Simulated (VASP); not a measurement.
Runs of VASP 6.6.1 on AlNi3. The structure is that of space group R-3m (No. 166), or close to it. The cells are those of the table. 

```csv
cell,further INCAR settings,gap on the mesh (eV),pressure (GPa),largest force (eV/Å)
"a = 4.189 Å, angles 52.2°, 4 atoms",ALGO = Fast; EDIFF = 1e-06; NBANDS = 24,none,13.8,0.13
"a = 4.301 Å, angles 52.2°, 4 atoms",ALGO = Fast; EDIFF = 1e-07; NBANDS = 24,none,(c),0.08
"a = 4.217 Å, angles 53.7°, 4 atoms",ALGO = Fast; EDIFF = 1e-07; NBANDS = 24,none,-1.9,0.08
"a = 3.671 Å, angles 68.1°, 4 atoms",ALGO = Fast; EDIFF = 1e-06; NBANDS = 24,none,(a),0.41
"a = 4.180 Å, angles 55.3°, 4 atoms",ALGO = Fast; EDIFF = 1e-06; NBANDS = 24,none,-6.0,0.07
"a = 4.158 Å, angles 55.3°, 4 atoms",ALGO = Fast; EDIFF = 1e-06; NBANDS = 24,none,(b),0.08
"a = 3.713 Å, angles 68.1°, 4 atoms",ALGO = Fast; EDIFF = 1e-06; NBANDS = 24,none,17.1,0.36
"a = 4.082 Å, angles 53.7°, 4 atoms",ALGO = Fast; EDIFF = 1e-07; NBANDS = 24,none,20.3,0.15
```

Alike in all rows: task single point; level PBEsol; potentials or basis VASP PAW PBE potentials, release 64 (Al, Ni); no spin polarisation; k mesh 14 × 14 × 14; cutoff (eV) 520; smearing gaussian 0.15 eV.

Fill in the values left out.

(a) 26.2; (b) -3.5; (c) -2.8.

Caveats: the PAW data sets were made with another functional, which shifts forces and pressure a little; the cell stands under pressure (at least some runs); the cell stands under tension (at least some runs).

A gap of «none» marks levels without a gap at the run's occupations.

Timing: 8 timed runs behind this (PBEsol single point; inputs of 4 atoms) took 2.2 to 14 min of wall time each (median 4.4 min), on one MPI rank of various AMD EPYC and Intel Xeon processors. Launch command: `mpirun -np 1 vasp_std > vasp.out`. The hosts were shared, so the times are rough.
